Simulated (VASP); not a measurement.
# LiBiSe2 (R-3m) in VASP: single point with r2SCAN

Aim: the single point of LiBiSe2 with r2SCAN.

Everything below comes from runs of VASP 6.6.1. Logs are shortened: lines on timing, memory, paths and dates and some standing lists are left out, and cuts for length are marked.

**1. The cell of the first run**

Symmetry: R-3m, No. 166, trigonal system. Conventional cell: a = 4.120 Å, b = 4.120 Å, c = 19.840 Å, α = 90.00°, β = 90.00°, γ = 120.00°. Li (site symmetry -3m) has 6 Se at 2.85 Å within 3.8 Å. Within 3.9 Å of Bi (site symmetry -3m) lie 6 Se at 2.95 Å. Se (site symmetry 3m) has 3 Li at 2.85 Å and 3 Bi at 2.95 Å and 12 Se at 3.94 to 4.21 Å within 4.3 Å.

**2. Single point, r2SCAN**

POSCAR reads:

```
LiBiSe2
1.0
    2.0599089233      1.1892889714      6.6134011388
   -2.0599089233      1.1892889714      6.6134011388
    0.0000000000     -2.3785779428      6.6134011388
Li Bi Se
1 1 2
Direct
    1.0000000000      0.0000000000      0.0000000000
    0.5000000000      0.5000000000      0.5000000000
    0.2543314319      0.2543314319      0.2543314319
    0.7456685681      0.7456685681      0.7456685681
```

INCAR.step1 reads:

```
SYSTEM = LiBiSe2
PREC = Accurate ; ENCUT = 830
ISMEAR = 0 ; SIGMA = 0.01
LREAL = .False. ; LASPH = .True.
NELM = 120 ; NBANDS = 23
GGA = PE ; ALGO = Normal
EDIFF = 1E-5 ; LWAVE = .True.
LCHARG = .False. ; GGA_COMPAT = .False.
```

INCAR.step2 reads:

```
SYSTEM = LiBiSe2
PREC = Accurate ; ENCUT = 830
EDIFF = 1E-6 ; ISMEAR = 0
SIGMA = 0.01 ; LREAL = .False.
LASPH = .True. ; NELM = 120
ALGO = Normal ; ISIF = 2
LWAVE = .False. ; LCHARG = .True.
METAGGA = R2SCAN ; LMIXTAU = .True.
LELF = .True. ; LVHAR = .True.
NBANDS = 23 ; ISTART = 1
GGA_COMPAT = .False.
```

KPOINTS reads:

```
regular mesh
0
Gamma
  2 2 2
  0 0 0
```

Potentials or basis: VASP PAW PBE potentials, release 64 (Li_sv, Bi_d, Se).

The run is started by

```
$ cat potpaw_PBE.64/Li_sv/POTCAR potpaw_PBE.64/Bi_d/POTCAR potpaw_PBE.64/Se/POTCAR > POTCAR
$ cp INCAR.step1 INCAR
$ mpirun -np 1 vasp_std > vasp.out
$ cp INCAR.step2 INCAR
$ mpirun -np 1 vasp_std > vasp.out
```

OUTCAR:

```text
SYSTEM = LiBiSe2
   PREC = Accurate
   ENCUT = 830
   EDIFF = 1E-6
   ISMEAR = 0
   LREAL = .False.
   LASPH = .True.
   NELM = 120
   ISIF = 2
   METAGGA = R2SCAN
   ISTART = 1

 ion  position               nearest neighbor table
   1  0.000  0.000  0.000-
   2  0.500  0.500  0.500-   3 2.95   3 2.95   4 2.95   4 2.95   3 2.95   4 2.95
   3  0.254  0.254  0.254-   2 2.95   2 2.95   2 2.95
   4  0.746  0.746  0.746-   2 2.95   2 2.95   2 2.95

  LATTYP: Found a trigonal (rhomboedric) cell.
 ALAT       =     7.0281368550
 COS(alpha) =     0.8281911171

  Lattice vectors:

 A1 = (   2.0599089233,   1.1892889714,   6.6134011388)
 A2 = (  -2.0599089233,   1.1892889714,   6.6134011388)
 A3 = (   0.0000000000,  -2.3785779428,   6.6134011388)

Analysis of symmetry for initial positions (statically):
=====================================================================
 Subroutine PRICEL returns:
 Original cell was already a primitive cell.

 Routine SETGRP: Setting up the symmetry group for a
 trigonal (rhombohedral) supercell.

 Subroutine GETGRP returns: Found 12 space group operations
 (whereof 12 operations were pure point group operations)
 out of a pool of 12 trial point group operations.

The static configuration has the point symmetry D_3d.

Analysis of symmetry for dynamics (positions and initial velocities):
=====================================================================
 Subroutine PRICEL returns:
 Original cell was already a primitive cell.

 Routine SETGRP: Setting up the symmetry group for a
 trigonal (rhombohedral) supercell.

 Subroutine GETGRP returns: Found 12 space group operations
 (whereof 12 operations were pure point group operations)
 out of a pool of 12 trial point group operations.

The dynamic configuration has the point symmetry D_3d.

 Subroutine INISYM returns: Found 12 space group operations
 (whereof 12 operations are pure point group operations),
 and found     1 'primitive' translations

----------------------------------------------------------------------------------------

                                     Primitive cell

  volume of cell :      97.2101

  direct lattice vectors                    reciprocal lattice vectors
     2.059908923  1.189288971  6.613401139     0.242729178  0.140139756  0.050402709
    -2.059908923  1.189288971  6.613401139    -0.242729178  0.140139756  0.050402709
     0.000000000 -2.378577943  6.613401139     0.000000000 -0.280279513  0.050402709

  length of vectors
     7.028136855  7.028136855  7.028136855     0.284775417  0.284775417  0.284775417

  position of ions in fractional coordinates (direct lattice)
     0.000000000  0.000000000  0.000000000
     0.500000000  0.500000000  0.500000000
     0.254331432  0.254331432  0.254331432
     0.745668568  0.745668568  0.745668568

  ion indices of the primitive-cell ions
   primitive index   ion index
                 1           1
                 2           2
                 3           3
                 4           4

----------------------------------------------------------------------------------------

 KPOINTS: regular mesh

Automatic generation of k-mesh.
 Grid dimensions read from file:
 generate k-points for:    2    2    2

 Generating k-lattice:

  Cartesian coordinates                     Fractional coordinates (reciprocal lattice)
     0.121364589  0.070069878  0.025201355     0.500000000  0.000000000 -0.000000000
    -0.121364589  0.070069878  0.025201355     0.000000000  0.500000000 -0.000000000
     0.000000000 -0.140139756  0.025201355    -0.000000000 -0.000000000  0.500000000

  Length of vectors
     0.142387709  0.142387709  0.142387709

  Shift w.r.t. Gamma in fractional coordinates (k-lattice)
     0.000000000  0.000000000  0.000000000

 Subroutine IBZKPT returns following result:
 ===========================================

 Found      4 irreducible k-points:

 Following reciprocal coordinates:
            Coordinates               Weight
  0.000000  0.000000  0.000000      1.000000
  0.500000 -0.000000 -0.000000      3.000000
  0.500000  0.500000 -0.000000      3.000000
  0.500000  0.500000  0.500000      1.000000
   k-points           NKPTS =      4   k-points in BZ     NKDIM =      4   number of bands    NBANDS=     23
   number of dos      NEDOS =    301   number of ions     NIONS =      4
   total plane-waves  NPLWV = 343000
   dimension x,y,z NGX =    70 NGY =   70 NGZ =   70
   dimension x,y,z NGXF=   140 NGYF=  140 NGZF=  140
   ions per type =               1   1   2
   NGX,Y,Z   is equivalent  to a cutoff of  16.56, 16.56, 16.56 a.u.
   NGXF,Y,Z  is equivalent  to a cutoff of  33.12, 33.12, 33.12 a.u.
 SYSTEM =  LiBiSe2
   PREC   = accura    normal or accurate (medium, high low for compatibility)
   ISTART =      1    job   : 0-new  1-cont  2-samecut
   ICHARG =      0    charge: 1-file 2-atom 10-const
   ISPIN  =      1    spin polarized calculation?
   LNONCOLLINEAR =      F non collinear calculations
   LSORBIT =      F    spin-orbit coupling
   LASPH  =      T    aspherical Exc in radial PAW
   ENCUT  =  830.0 eV  61.00 Ry    7.81 a.u.  16.51 16.51 16.51*2*pi/ulx,y,z
   NELM   =    120;   NELMIN=  2; NELMDL=  0     # of ELM steps
   EDIFF  = 0.1E-05   stopping-criterion for ELM
   LREAL  =      F    real-space projection
   EDIFFG = 0.1E-04   stopping-criterion for IOM
   NSW    =      0    number of steps for IOM
   IBRION =     -1    ionic relax: 0-MD 1-quasi-New 2-CG
   NFREE  =      0    steps in history (QN), initial steepest desc. (CG)
   ISIF   =      2    stress and relaxation
   ISYM   =      2    0-nonsym 1-usesym 2-fastsym
   POTIM  = 0.5000    time-step for ionic-motion
   TEBEG  =    0.0;   TEEND  =   0.0 temperature during run
   PSTRESS=    0.0 pullay stress
   NELECT =      30.0000    total number of electrons
   NUPDOWN=      -1.0000    fix difference up-down
   EMIN   =  10.00;   EMAX   =-10.00  energy-range for DOS
   EFERMI =   0.00;   METHOD = LEGACY
   ISMEAR =     0;   SIGMA  =   0.01  broadening in eV -4-tet -1-fermi 0-gaus
   EFERMI_NEDOS =   21; number of points for ismear=-14 and -15
   IALGO  =     38    algorithm
   IMIX   =      4    mixing-type and parameters
     AMIX     =   0.40;   BMIX     =  1.00
     AMIX_MAG =   1.60;   BMIX_MAG =  1.00
  volume/ion in A,a.u.               =      24.30       164.00
  Fermi-wavevector in a.u.,A,eV,Ry     =   1.106313  2.090629 16.652562  1.223929
  Thomas-Fermi vector in A             =   2.242812
   LORBIT       =      0    0 simple, 1 ext, 2 COOP (PROOUT), +10 PAW based schemes
   METAGGA = R2SCAN    functional components
   LHFCALC =     F    Hartree Fock is set to
   AEXX    =    0.0000 exact exchange contribution
   IVDW    =     0    specifies the selected vdW correction
   LEPSILON=     F    determine dielectric tensor
   LRPA    =     F    only Hartree local field effects (RPA)
 non-spin polarized calculation
 Gauss-broadening in eV      SIGMA  =   0.01
  energy-cutoff  :      830.00
  volume of cell :       97.21
 maximum number of plane-waves:      5305
 NGX is ok and might be reduce to    70
   NGX = 33   NGY = 33   NGZ = 33

 number of electron      30.0000001 magnetization

 Free energy of the ion-electron system (eV)
  ---------------------------------------------------
  ext. energy  EPLUGINS =         0.00000000
  ---------------------------------------------------
  free energy    TOTEN  =       -92.09864686 eV

  energy without entropy =      -92.09864686  energy(sigma->0) =      -92.09864686

 E-fermi :   3.9639     XC(G=0):  -9.6871

 val. band max:        3.8965778500   @ k =   0.5000   0.5000   0.5000
 cond. band min:       5.2216217624   @ k =   0.5000   0.5000   0.5000
 fundamental gap:      1.3250439125
 Fermi energy:         3.9639229869

 k-point     1 :       0.0000    0.0000    0.0000
  band No.  band energies     occupation
      1     -43.7572      2.00000
      2     -19.8721      2.00000
      3     -19.8483      2.00000
      4     -19.8483      2.00000
      5     -19.8344      2.00000
      6     -19.8344      2.00000
      7     -10.4871      2.00000
      8      -8.6796      2.00000
      9      -5.4702      2.00000
     10       2.1628      2.00000
     11       2.4661      2.00000
     12       2.4661      2.00000
     13       2.5450      2.00000
     14       2.8552      2.00000
     15       2.8552      2.00000
     16       5.5226      0.00000
     17       6.2161      0.00000
     18       6.2161      0.00000
     19      10.2601      0.00000
     20      11.5781      0.00000
     21      11.5781      0.00000
     22      11.6630      0.00000
     23      11.6758      0.00000

 k-point     2 :       0.5000   -0.0000   -0.0000
  band No.  band energies     occupation
      1     -43.7569      2.00000
      2     -19.8755      2.00000
      3     -19.8611      2.00000
      4     -19.8525      2.00000
      5     -19.8327      2.00000
      6     -19.8053      2.00000
      7      -8.7611      2.00000
      8      -8.6028      2.00000
      9      -6.6543      2.00000
     10      -0.7558      2.00000
     11       0.4637      2.00000
     12       1.0844      2.00000
     13       1.3372      2.00000
     14       2.3019      2.00000
     15       2.8045      2.00000
     16       6.0712      0.00000
     17       7.5823      0.00000
     18       8.0423      0.00000
     19       9.5011      0.00000
     20      11.4148      0.00000
     21      11.9444      0.00000
     22      12.1389      0.00000
     23      12.9323      0.00000

 k-point     3 :       0.5000    0.5000   -0.0000
  band No.  band energies     occupation
      1     -43.7569      2.00000
      2     -19.8755      2.00000
      3     -19.8610      2.00000
      4     -19.8525      2.00000
      5     -19.8326      2.00000
      6     -19.8053      2.00000
      7      -8.7234      2.00000
      8      -8.6216      2.00000
      9      -6.6917      2.00000
     10      -1.1606      2.00000
     11       0.8182      2.00000
     12       0.9213      2.00000
     13       1.7853      2.00000
     14       2.9140      2.00000
     15       2.9687      2.00000
     16       5.7666      0.00000
     17       6.6653      0.00000
     18       7.0097      0.00000
     19       8.4218      0.00000
     20      11.5780      0.00000
     21      12.8543      0.00000
     22      13.4660      0.00000
     23      13.6747      0.00000

 k-point     4 :       0.5000    0.5000    0.5000
  band No.  band energies     occupation
      1     -43.7572      2.00000
      2     -19.8720      2.00000
      3     -19.8483      2.00000
      4     -19.8483      2.00000
      5     -19.8344      2.00000
      6     -19.8344      2.00000
      7     -10.3449      2.00000
      8      -9.0243      2.00000
      9      -5.0609      2.00000
     10       0.9928      2.00000
     11       2.3035      2.00000
     12       2.3035      2.00000
     13       3.0214      2.00000
     14       3.0214      2.00000
     15       3.8966      2.00000
     16       5.2216      0.00000
     17       6.3744      0.00000
     18       6.3744      0.00000
     19       9.4185      0.00000
     20      10.9672      0.00000
     21      10.9672      0.00000
     22      12.0338      0.00000
     23      12.1179      0.00000

------------------------ aborting loop because EDIFF is reached ----------------------------------------

  FORCE on cell =-STRESS in cart. coord.  units (eV):
  Direction    XX          YY          ZZ          XY          YZ          ZX
  --------------------------------------------------------------------------------------
  -------------------------------------------------------------------------------------
  Total        2.3273639      2.3273639     -1.5012290      0.0000000      0.0000000      0.0000000
  in kB       38.3586525     38.3586525    -24.7426378      0.0000000      0.0000000      0.0000000
  external PRESSURE =      17.3248891 kB  Pullay stress =       0.0000000 kB

 VOLUME and BASIS-vectors are now :
 -----------------------------------------------------------------------------
  energy-cutoff  :      830.00
  volume of cell :       97.21
      direct lattice vectors                 reciprocal lattice vectors
     2.059908923  1.189288971  6.613401139     0.242729178  0.140139756  0.050402709
    -2.059908923  1.189288971  6.613401139    -0.242729178  0.140139756  0.050402709
     0.000000000 -2.378577943  6.613401139     0.000000000 -0.280279513  0.050402709

 POSITION                                       TOTAL-FORCE (eV/Angst)
 -----------------------------------------------------------------------------------
      0.00000      0.00000      0.00000        -0.000000      0.000000      0.000000
      0.00000      0.00000      9.92010         0.000000     -0.000000      0.000000
      0.00000      0.00000      5.04599        -0.000000     -0.000000     -0.630988
      0.00000      0.00000     14.79422        -0.000000      0.000000      0.630988
 -----------------------------------------------------------------------------------
    total drift:                                0.000000     -0.000000      0.000000

  FREE ENERGIE OF THE ION-ELECTRON SYSTEM (eV)
  ---------------------------------------------------
  free  energy   TOTEN  =       -92.0986468600 eV

  energy  without entropy=      -92.0986468600  energy(sigma->0) =      -92.09864686
```

Run time: 8 min. Hardware: 1 thread of Intel Xeon (Emerald Rapids), shared host; peak memory 0.79 GiB.

What came out:

| Property | Result |
| --- | --- |
| Free energy | -92.0986 eV |
| Pressure | 1.7 GPa |
| Largest force | 0.631 eV/Å |
| Band gap on the k mesh | 1.32 eV |

Forces on the atoms (eV/Å):
```
Li   0.000  0.000  0.000
Bi   0.000  0.000  0.000
Se   0.000  0.000 -0.631
Se   0.000  0.000  0.631
```

Stress tensor (GPa, compression positive):
```
 3.84  0.00  0.00
 0.00  3.84  0.00
 0.00  0.00 -2.47
```

Levels at points of the mesh, in eV from the valence-band top:
| k point | band 13 | band 14 | band 15 | band 16 | band 17 | band 18 |
| --- | --- | --- | --- | --- | --- | --- |
| (0.00, 0.00, 0.00) | -1.35 | -1.04 | -1.04 | 1.63 | 2.32 | 2.32 |
| (0.50, 0.00, 0.00) | -2.56 | -1.59 | -1.09 | 2.17 | 3.69 | 4.15 |
| (0.50, 0.50, 0.00) | -2.11 | -0.98 | -0.93 | 1.87 | 2.77 | 3.11 |
| (0.50, 0.50, 0.50) | -0.88 | -0.88 | 0.00 | 1.32 | 2.48 | 2.48 |

Caveat: the k points lie up to 0.89 Å⁻¹ apart, too coarse for converged energies, forces and pressures; the PAW data sets were made with another functional, which shifts forces and pressure a little; spin-orbit coupling is left out, which moves the levels of the heavy elements. A k mesh can miss the band edges.
